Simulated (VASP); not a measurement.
Crystal: Ir.

```
Ir
1.0
     0.00000    1.92696    1.92696
     1.92696    0.00000    1.92696
     1.92696    1.92696    0.00000
Ir
1
Direct
  0.00000 0.00000 0.00000
```

| Quantity | Value |
| --- | --- |
| Program | VASP 6.6.1 |
| Task | relaxation of cell and atoms |
| Functional | PBE |
| Potentials or basis | VASP PAW PBE potentials, release 64 (Ir) |
| Cutoff | 500 eV |
| k mesh | 17 × 17 × 17 |
| Occupations | methfessel-paxton, width 0.1 eV |
| Spin | no spin polarisation |

At the start: pressure 5.1 GPa; volume 14.31 Å³/atom.

**Question.** Where does the relaxation end?

**Answer.** Over 4 steps the energy falls by 3.1 meV/atom and the volume is 14.51 Å³/atom (+1.4 %); space group Fm-3m (No. 225, to 0.1 Å) before and after.

Step by step:
| step | energy change (eV) | largest force (eV/Å) | pressure (GPa) | volume (Å³) |
| --- | --- | --- | --- | --- |
| 1 | 0.0000 | 0.0000 | 5.10 | 14.31 |
| 2 | 0.0362 | 0.0000 | -15.68 | 15.27 |
| 3 | -0.0031 | 0.0000 | -0.09 | 14.52 |
| 4 | -0.0031 | 0.0000 | 0.00 | 14.51 |

Final structure:
```xyz
1
Lattice="0.0000 1.9360 1.9360 1.9360 0.0000 1.9360 1.9360 1.9360 0.0000" Properties=species:S:1:pos:R:3 pbc="T T T"
Ir    0.0000    0.0000    0.0000
```

The PBE cell relaxation behind this took 38 s on one MPI rank of Intel Xeon 8481C. The command was `mpirun -np 1 vasp_std > vasp.out`. The host was shared with other jobs, which can slow a run.
